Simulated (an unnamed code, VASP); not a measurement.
# One calculation of Os3Au, two programs

```
Os Au
1.0
     4.99860    0.00000    0.00000
     0.00000    4.99860    0.00000
     0.00000    0.00000    4.99860
Os Au
6 2
Direct
  0.00000 0.75000 0.50000
  0.00000 0.25000 0.50000
  0.75000 0.50000 0.00000
  0.25000 0.50000 0.00000
  0.50000 0.00000 0.75000
  0.50000 0.00000 0.25000
  0.00000 0.00000 0.00000
  0.50000 0.50000 0.50000
```

Change from the starting cell: species swapped into the V3Pt type (Pm-3n, No. 223).

Alike in both runs: functional PBE; k mesh 3 × 3 × 3; occupations gaussian, width 0.2 eV; no spin polarisation.

The unnamed code relaxed the structure, and its values are those at the end. VASP's run is a single point on that final structure, the one shown.

```csv
,VASP,unnamed code
version,VASP 6.6.1,unnamed code
potentials or method,"VASP PAW PBE potentials, release 64 (Os, Au)","scalar-relativistic, plane waves, PAW"
plane-wave cutoff (eV),600,420
valence electrons in the cell,70,134
```

```csv
,VASP,unnamed code,unnamed code less VASP
gap on the k mesh at the Fermi level (eV),none,none,-
pressure (GPa),-0.4,-0.2,+0.19
```

A gap of «none» marks a metal or a gap that the smearing closes. VASP's potentials hold 70 valence electrons a cell and the unnamed code's 134, so a difference there can come from the potentials and not from the codes.

The k mesh is coarse, so the values compare programs but aren't converged. Neither program's run includes spin-orbit coupling.

Run times:

|  | unnamed code | VASP |
| --- | --- | --- |
| wall time | 11 s | not given |
| run on | 1 thread | 1 core |
| processor | Arm Neoverse V2 | Intel Xeon 8259CL |
| launch command | `dft run input.yaml --threads 1 --pin off --max-ram 2560MiB --backend cpu --events-out ev --progress --plain --runs-dir out` | `mpirun -np 1 vasp_std > vasp.out` |

Each time is that of a single run on a shared host, so it is rough. The unnamed code's time covers its whole relaxation, of 4 steps. The unnamed code was a development build. These times show the scale of the cost.
